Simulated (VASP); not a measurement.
# Cr in VASP: notebook

The runs below take Cr through single point, with RPBE.

All numbers are computed with VASP 6.6.1; they aren't measurements. Logs are shortened: lines on timing, memory, paths and dates and some standing lists are left out, and cuts for length are marked.

### 1 The cell of the first run

The typed cell holds 2 atoms: a = 2.630 Å, b = 2.630 Å, c = 4.048 Å, α = 97.18°, β = 97.18°, γ = 127.96°.

### 2 Single point, RPBE, collinear spin, ferromagnetic start (10.58 Å³/atom)

INCAR

```
  PREC = Accurate
  ENCUT = 500
  EDIFF = 1E-6
  ISMEAR = -1
  SIGMA = 0.05
  LREAL = F
  LASPH = T
  NELM = 200
  ALGO = Normal
  ISIF = 2
  LWAVE = F
  LCHARG = F
  ISPIN = 2
  MAGMOM = 1.5 1.5
  LORBIT = 11
  LMAXMIX = 4
  GGA = RP
  NBANDS = 23
  GGA_COMPAT = F
```

KPOINTS

```
Automatic mesh
0
Gamma
  17 17 9
```

POSCAR

```
Cr
1.0
   -1.6709031408      1.6708365929      1.1536167243
    1.6708365929     -1.6709031408      1.1536167243
    2.7434974586      2.7434974586     -1.1537386068
Cr
2
Direct
    0.9999791680      0.0000208320      0.0000000000
    0.7500208320      0.2499791680      0.5000000000
```

Potentials or basis: VASP PAW PBE potentials, release 64 (Cr_pv).

On the command line:

```
cat potpaw_PBE.64/Cr_pv/POTCAR > POTCAR
mpirun -np 1 vasp_std > vasp.out
```

OUTCAR:

```text
PREC = Accurate
   ENCUT = 500
   EDIFF = 1E-6
   ISMEAR = -1
   LREAL = F
   LASPH = T
   NELM = 200
   ISIF = 2
   ISPIN = 2
   LORBIT = 11
   GGA = RP

 ion  position               nearest neighbor table
   1  1.000  0.000  0.000-   2 2.34   2 2.34   2 2.34   2 2.34   2 2.86   2 2.86   2 2.86   2 2.86

   2  0.750  0.250  0.500-   1 2.34   1 2.34   1 2.34   1 2.34   1 2.86   1 2.86   1 2.86   1 2.86

  Warning from LATTYP: Got some problem with cell dimensions!
  Tried to take original basis but could not verify dimensions!
  LATTYP: Found a base centered monoclinic cell.
 ALAT       =     2.3072334505
 B/A-ratio  =     2.0483118656
 C/A-ratio  =     1.7543254698
 COS(beta)  =    -0.2849406163

  Lattice vectors:

 A1 = (   1.6709031408,  -1.6708365929,  -1.1536167243)
 A2 = (  -1.6708365929,   1.6709031408,  -1.1536167243)
 A3 = (   2.7434309107,   2.7434309107,   1.1534948418)

Analysis of symmetry for initial positions (statically):
=====================================================================
 Subroutine PRICEL returns:
 Original cell was already a primitive cell.

 Routine SETGRP: Setting up the symmetry group for a
 base centered monoclinic supercell.

 Subroutine GETGRP returns: Found  4 space group operations
 (whereof  2 operations were pure point group operations)
 out of a pool of  4 trial point group operations.

The static configuration has the point symmetry C_2 .
 The point group associated with its full space group is C_2h.

Analysis of symmetry for dynamics (positions and initial velocities):
=====================================================================
 Subroutine PRICEL returns:
 Original cell was already a primitive cell.

 Routine SETGRP: Setting up the symmetry group for a
 base centered monoclinic supercell.

 Subroutine GETGRP returns: Found  4 space group operations
 (whereof  2 operations were pure point group operations)
 out of a pool of  4 trial point group operations.

The dynamic configuration has the point symmetry C_2 .
 The point group associated with its full space group is C_2h.

Analysis of structural, dynamic, and magnetic symmetry:
=====================================================================
 Subroutine PRICEL returns:
 Original cell was already a primitive cell.

 Routine SETGRP: Setting up the symmetry group for a
 base centered monoclinic supercell.

 Subroutine GETGRP returns: Found  4 space group operations
 (whereof  2 operations were pure point group operations)
 out of a pool of  4 trial point group operations.

The overall configuration has the point symmetry C_2 .
 The point group associated with its full space group is C_2h.

 Subroutine INISYM returns: Found  4 space group operations
 (whereof  2 operations are pure point group operations),
 and found     1 'primitive' translations

----------------------------------------------------------------------------------------

                                     Primitive cell

  volume of cell :      21.1526

  direct lattice vectors                    reciprocal lattice vectors
    -1.670903141  1.670836593  1.153616724    -0.058487370  0.240757957  0.433424771
     1.670836593 -1.670903141  1.153616724     0.240757957 -0.058487370  0.433424771
     2.743497459  2.743497459 -1.153738607     0.182251332  0.182251332  0.000010513

  length of vectors
     2.629532995  2.629532995  4.047798091     0.499241624  0.499241624  0.257742305

  position of ions in fractional coordinates (direct lattice)
     0.999979168  0.000020832  0.000000000
     0.750020832  0.249979168  0.500000000

  ion indices of the primitive-cell ions
   primitive index   ion index
                 1           1
                 2           2

----------------------------------------------------------------------------------------

 KPOINTS: Automatic mesh

Automatic generation of k-mesh.
 Grid dimensions read from file:
 generate k-points for:   17   17    9

 Generating k-lattice:

  Cartesian coordinates                     Fractional coordinates (reciprocal lattice)
    -0.003440434  0.014162233  0.025495575     0.058823529  0.000000000 -0.000000000
     0.014162233 -0.003440434  0.025495575     0.000000000  0.058823529 -0.000000000
     0.020250148  0.020250148  0.000001168     0.000000000  0.000000000  0.111111111

  Length of vectors
     0.029367154  0.029367154  0.028638034

  Shift w.r.t. Gamma in fractional coordinates (k-lattice)
     0.000000000  0.000000000  0.000000000

 Subroutine IBZKPT returns following result:
 ===========================================

 Found    693 irreducible k-points:

 Following reciprocal coordinates:
            Coordinates               Weight
  0.000000  0.000000  0.000000      1.000000
  0.058824 -0.000000  0.000000      4.000000
  0.117647 -0.000000 -0.000000      4.000000
  0.176471 -0.000000 -0.000000      4.000000
  0.235294 -0.000000 -0.000000      4.000000
  0.294118  0.000000 -0.000000      4.000000
[... 16 lines left out ...]
 -0.176471  0.058824  0.000000      4.000000
 -0.117647  0.058824 -0.000000      4.000000
 [... further k-points ...]
   k-points           NKPTS =    693   k-points in BZ     NKDIM =    693   number of bands    NBANDS=     23
   number of dos      NEDOS =    301   number of ions     NIONS =      2
   total plane-waves  NPLWV =  12000
   dimension x,y,z NGX =    20 NGY =   20 NGZ =   30
   dimension x,y,z NGXF=    40 NGYF=   40 NGZF=   60
   ions per type =               2
   NGX,Y,Z   is equivalent  to a cutoff of  12.64, 12.64, 12.32 a.u.
   NGXF,Y,Z  is equivalent  to a cutoff of  25.29, 25.29, 24.64 a.u.
 SYSTEM =  unknown system
   PREC   = accura    normal or accurate (medium, high low for compatibility)
   ISTART =      0    job   : 0-new  1-cont  2-samecut
   ICHARG =      2    charge: 1-file 2-atom 10-const
   ISPIN  =      2    spin polarized calculation?
   LNONCOLLINEAR =      F non collinear calculations
   LSORBIT =      F    spin-orbit coupling
   LASPH  =      T    aspherical Exc in radial PAW
   ENCUT  =  500.0 eV  36.75 Ry    6.06 a.u.   4.79  4.79  7.38*2*pi/ulx,y,z
   NELM   =    200;   NELMIN=  2; NELMDL= -5     # of ELM steps
   EDIFF  = 0.1E-05   stopping-criterion for ELM
   LREAL  =      F    real-space projection
   EDIFFG = 0.1E-04   stopping-criterion for IOM
   NSW    =      0    number of steps for IOM
   IBRION =     -1    ionic relax: 0-MD 1-quasi-New 2-CG
   NFREE  =      0    steps in history (QN), initial steepest desc. (CG)
   ISIF   =      2    stress and relaxation
   ISYM   =      2    0-nonsym 1-usesym 2-fastsym
   POTIM  = 0.5000    time-step for ionic-motion
   TEBEG  =    0.0;   TEEND  =   0.0 temperature during run
   PSTRESS=    0.0 pullay stress
   NELECT =      24.0000    total number of electrons
   NUPDOWN=      -1.0000    fix difference up-down
   EMIN   =  10.00;   EMAX   =-10.00  energy-range for DOS
   EFERMI =   0.00;   METHOD = LEGACY
   ISMEAR =    -1;   SIGMA  =   0.05  broadening in eV -4-tet -1-fermi 0-gaus
   EFERMI_NEDOS =   21; number of points for ismear=-14 and -15
   IALGO  =     38    algorithm
   IMIX   =      4    mixing-type and parameters
     AMIX     =   0.40;   BMIX     =  1.00
     AMIX_MAG =   1.60;   BMIX_MAG =  1.00
  volume/ion in A,a.u.               =      10.58        71.37
  Fermi-wavevector in a.u.,A,eV,Ry     =   1.707487  3.226683 39.667951  2.915512
  Thomas-Fermi vector in A             =   2.786330
   LORBIT       =     11    0 simple, 1 ext, 2 COOP (PROOUT), +10 PAW based schemes
   GGA     = RP    functional components
   LHFCALC =     F    Hartree Fock is set to
   AEXX    =    0.0000 exact exchange contribution
   IVDW    =     0    specifies the selected vdW correction
   LEPSILON=     F    determine dielectric tensor
   LRPA    =     F    only Hartree local field effects (RPA)
 spin polarized calculation
  energy-cutoff  :      500.00
  volume of cell :       21.15
 maximum number of plane-waves:       552
   NGX =  9   NGY =  9   NGZ = 15

 number of electron      24.0000001 magnetization       0.0000700

 number of electron      24.0000001 magnetization      -0.0000624

 Free energy of the ion-electron system (eV)
  ---------------------------------------------------
  ext. energy  EPLUGINS =         0.00000000
  ---------------------------------------------------
  free energy    TOTEN  =       -17.29613035 eV

  energy without entropy =      -17.28356618  energy(sigma->0) =      -17.28984827

 E-fermi :  12.2431     XC(G=0): -14.0584

 val. band max:       12.2426542578   @ k =  -0.0588  -0.0000   0.4444
 cond. band min:      12.2440339532   @ k =   0.4118   0.1765   0.3333
 fundamental gap:      0.0013796954
 Fermi energy:        12.2430992812

 spin component 1

 k-point     1 :       0.0000    0.0000    0.0000
  band No.  band energies     occupation
      1     -31.4558      1.00000
      2     -30.6367      1.00000
      3     -30.2866      1.00000
      4     -30.1573      1.00000
      5     -30.1511      1.00000
      6     -30.0726      1.00000
[... 15 lines left out ...]
     22      29.4780      0.00000
     23      34.2417      0.00000
[... 575 lines left out ...]
      1     -31.4149      1.00000
      2     -30.6717      1.00000
      3     -30.3429      1.00000
      4     -30.2137      1.00000
      5     -30.1936      1.00000
      6     -30.0804      1.00000
[... 15 lines left out ...]
     22      28.8322      0.00000
     23      33.8602      0.00000

 [... further k-points ...]

 spin component 2

 k-point     1 :       0.0000    0.0000    0.0000
  band No.  band energies     occupation
      1     -31.4558      1.00000
      2     -30.6367      1.00000
      3     -30.2866      1.00000
      4     -30.1573      1.00000
      5     -30.1511      1.00000
      6     -30.0726      1.00000
[... 15 lines left out ...]
     22      29.4779      0.00000
     23      34.2416      0.00000
[... 575 lines left out ...]
      1     -31.4150      1.00000
      2     -30.6717      1.00000
      3     -30.3429      1.00000
      4     -30.2137      1.00000
      5     -30.1935      1.00000
      6     -30.0804      1.00000
[... 15 lines left out ...]
     22      28.8321      0.00000
     23      33.8601      0.00000

 [... further k-points ...]

------------------------ aborting loop because EDIFF is reached ----------------------------------------

  FORCE on cell =-STRESS in cart. coord.  units (eV):
  Direction    XX          YY          ZZ          XY          YZ          ZX
  --------------------------------------------------------------------------------------
  -------------------------------------------------------------------------------------
  Total        4.9965327      4.9965327      4.9558561      0.1027112     -0.0001102     -0.0001102
  in kB      378.4564047    378.4564047    375.3754047      7.7797403     -0.0083453     -0.0083455
  external PRESSURE =     377.4294047 kB  Pullay stress =       0.0000000 kB

 VOLUME and BASIS-vectors are now :
 -----------------------------------------------------------------------------
  energy-cutoff  :      500.00
  volume of cell :       21.15
      direct lattice vectors                 reciprocal lattice vectors
    -1.670903141  1.670836593  1.153616724    -0.058487370  0.240757957  0.433424771
     1.670836593 -1.670903141  1.153616724     0.240757957 -0.058487370  0.433424771
     2.743497459  2.743497459 -1.153738607     0.182251332  0.182251332  0.000010513

 POSITION                                       TOTAL-FORCE (eV/Angst)
 -----------------------------------------------------------------------------------
     -1.67083      1.67077      1.15362         0.000891     -0.000891     -0.000000
      0.53621      2.20722      0.57675        -0.000891      0.000891      0.000000
 -----------------------------------------------------------------------------------
    total drift:                                0.000000      0.000000      0.000000

  FREE ENERGIE OF THE ION-ELECTRON SYSTEM (eV)
  ---------------------------------------------------
  free  energy   TOTEN  =       -17.2961303487 eV

  energy  without entropy=      -17.2835661844  energy(sigma->0) =      -17.28984827

 total charge

# of ion       s       p       d       tot
------------------------------------------
    1        0.496   6.454   4.367  11.317
    2        0.496   6.454   4.367  11.317
--------------------------------------------------
tot          0.991  12.908   8.735  22.634

 magnetization (x)

# of ion       s       p       d       tot
------------------------------------------
    1       -0.000  -0.000  -0.000  -0.000
    2       -0.000  -0.000  -0.000  -0.000
--------------------------------------------------
tot         -0.000  -0.000  -0.000  -0.000
```

Wall time 13 min (1 thread of Intel Xeon 8259CL, shared host); peak memory 0.5 GiB.

Results:

| Quantity | Value |
| --- | --- |
| Free energy | -17.2961 eV |
| Pressure | 37.7 GPa |
| Band gap on the k mesh | zero (filled and empty bands overlap) |
| Net moment | 0.00 μB per cell |
| Valence electrons inside the program's atomic spheres | Cr 11.32 |

Levels at points of the mesh, in eV from the Fermi level:
Spin up:
| k point | band 8 | band 9 | band 10 | band 11 | band 12 | band 13 | band 14 | band 15 | band 16 | band 17 |
| --- | --- | --- | --- | --- | --- | --- | --- | --- | --- | --- |
| (0.00, 0.00, 0.00) | -4.63 | -1.96 | -1.75 | -0.89 | 0.47 | 0.81 | 0.82 | 1.74 | 1.75 | 1.79 |
Spin down:
```tsv
k point	band 9	band 10	band 11	band 12	band 13	band 14	band 15	band 16
(0.00, 0.00, 0.00)	-1.96	-1.75	-0.89	0.47	0.81	0.82	1.74	1.75
```

Caveat: the cell stands under pressure; the PAW data sets were made with another functional, which shifts forces and pressure a little.

### 3 Single point, RPBE (10.58 Å³/atom)

INCAR

```
PREC = Accurate
ENCUT = 520
EDIFF = 1E-6
ISMEAR = -1
SIGMA = 0.1
LREAL = False
LASPH = True
NELM = 60
ALGO = Normal
ISIF = 2
LWAVE = False
LCHARG = True
GGA = RP
LELF = True
LVHAR = True
NBANDS = 19
```

KPOINTS is that of step 2.

POSCAR

```
Cr
1.0
   -1.6700321513      1.6700242904      1.1538184767
    1.6700242904     -1.6700321513      1.1538184767
    2.7456182154      2.7456182154     -1.1538328739
Cr
2
Direct
    0.9999952104      0.0000047896      1.0000000000
    0.7500047896      0.2499952104      0.5000000000
```

Potentials or basis: VASP PAW PBE potentials, release 64 (Cr_pv).

On the command line:

```
cat potpaw_PBE.64/Cr_pv/POTCAR > POTCAR
mpirun -np 1 vasp_std > vasp.out
```

It took 3.6 min on 1 thread of Intel Xeon Platinum 8488C (Sapphire Rapids), shared host; peak memory 0.32 GiB.

The run converged. Its results:

```
Free energy            : -17.3189 eV
Pressure               : 37.9 GPa
Band gap on the k mesh : zero (bands 12 and 13 overlap by 1.09 eV)
```

Stress tensor (GPa, compression positive):
```
38.07  0.68  0.00
 0.68 38.07  0.00
 0.00  0.00 37.60
```

Levels at points of the mesh, in eV from the Fermi level:
| k point | band 8 | band 9 | band 10 | band 11 | band 12 | band 13 | band 14 | band 15 | band 16 | band 17 |
| --- | --- | --- | --- | --- | --- | --- | --- | --- | --- | --- |
| (0.00, 0.00, 0.00) | -4.63 | -1.96 | -1.75 | -0.88 | 0.46 | 0.80 | 0.81 | 1.72 | 1.74 | 1.78 |

Caveat: the cell stands under pressure; the PAW data sets were made with another functional, which shifts forces and pressure a little; the run has no spin polarisation.

### 4 Single point, RPBE (12.50 Å³/atom)

This run uses another cell than the first one, of 12.50 Å³/atom.

INCAR

```
SYSTEM = Cr
ALGO = Normal
EDIFF = 1E-6
ENCUT = 520
GGA = RP
ISIF = 2
ISMEAR = -1
LASPH = .True.
LCHARG = .False.
LREAL = .False.
LWAVE = .False.
NBANDS = 19
NELM = 60
PREC = Accurate
SIGMA = 0.1
```

KPOINTS

```
k-points
0
Gamma
  17 17 9
  0 0 0
```

POSCAR

```
Cr
1.0
   -1.7656653239      1.7656570129      1.2198910498
    1.7656570129     -1.7656653239      1.2198910498
    2.9028440392      2.9028440392     -1.2199062716
Cr
2
Direct
    0.9999952104      0.0000047896      1.0000000000
    0.7500047896      0.2499952104      0.5000000000
```

On the command line:

```
cat potpaw_PBE.64/Cr_pv/POTCAR > POTCAR
mpirun -np 1 vasp_std > vasp.out
```

Run time: 4.3 min. Hardware: 1 thread of Intel Xeon Platinum 8488C (Sapphire Rapids), shared host; peak memory 0.37 GiB.

The run converged. Its results:

```yaml
Free_energy: -17.5949 eV
Pressure: -8.6 GPa
Band_gap_on_the_k_mesh: zero (bands 12 and 13 overlap by 0.68 eV)
```

Stress tensor (GPa, compression positive):
```
-8.67 -0.29  0.00
-0.29 -8.67  0.00
 0.00  0.00 -8.50
```

Levels at points of the mesh, in eV from the Fermi level:
| k point | band 9 | band 10 | band 11 | band 12 | band 13 | band 14 | band 15 | band 16 |
| --- | --- | --- | --- | --- | --- | --- | --- | --- |
| (0.00, 0.00, 0.00) | -1.56 | -1.38 | -0.67 | 0.42 | 0.70 | 0.70 | 1.24 | 1.43 |

Caveat: the cell stands under tension; the PAW data sets were made with another functional, which shifts forces and pressure a little; the run has no spin polarisation.
